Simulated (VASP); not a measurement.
Set up this calculation in VASP 6.6.1, as the native input.

```
Task                   : single point
Functional             : PBEsol
Potentials or basis    : VASP PAW PBE potentials, release 64 (Ti_sv, O)
Cutoff                 : 600 eV
k mesh                 : 8 × 8 × 8
Occupations            : gaussian, width 0.02 eV
Spin                   : no spin polarisation
Dipole correction      : no
Further INCAR settings : ALGO = Normal; EDIFF = 1e-06; NBANDS = 36
```

The structure of TiO lies in POSCAR:

```
TiO
1.0
    4.0453857028      0.0000000000      0.0000000000
    0.0000000000      4.0453857028      0.0000000000
    0.0000000000      0.0000000000      4.0453857028
Ti O
3 3
Direct
    0.5000000000      0.0000000000      0.5000000000
    0.0000000000      0.5000000000      0.5000000000
    0.5000000000      0.5000000000      0.0000000000
    0.0000000000      0.0000000000      0.5000000000
    0.5000000000      0.0000000000      0.0000000000
    0.0000000000      0.5000000000      0.0000000000
```

The input as run:

INCAR

```
SYSTEM = TiO
ALGO = Normal ; EDIFF = 1E-6
ENCUT = 600 ; GGA = PS
GGA_COMPAT = .FALSE. ; ISIF = 2
ISMEAR = 0 ; LASPH = .TRUE.
LCHARG = .TRUE. ; LELF = .TRUE.
LREAL = .FALSE. ; LVHAR = .TRUE.
LWAVE = .FALSE. ; NBANDS = 36
NELM = 120 ; PREC = Accurate
SIGMA = 0.02
```

KPOINTS

```
k-points
0
G
  8 8 8
  0 0 0
```

Potentials or basis: VASP PAW PBE potentials, release 64 (Ti_sv, O).

Run with:

```console
$ cat potpaw_PBE.64/Ti_sv/POTCAR potpaw_PBE.64/O/POTCAR > POTCAR
$ mpirun -np 1 vasp_std > vasp.out
```

Results of the run:

```
Pressure               : -1.6 GPa
Band gap on the k mesh : zero (bands 27 and 28 overlap by 1.98 eV)
```

Caveat: the PAW data sets were made with another functional, which shifts forces and pressure a little; semilocal functionals often make such compounds metallic where correlation or magnetic order opens a gap, which also shifts bond lengths.

It took 110 s on 1 thread of Intel Xeon 8259CL, with other jobs on the host, peak memory 0.22 GiB.
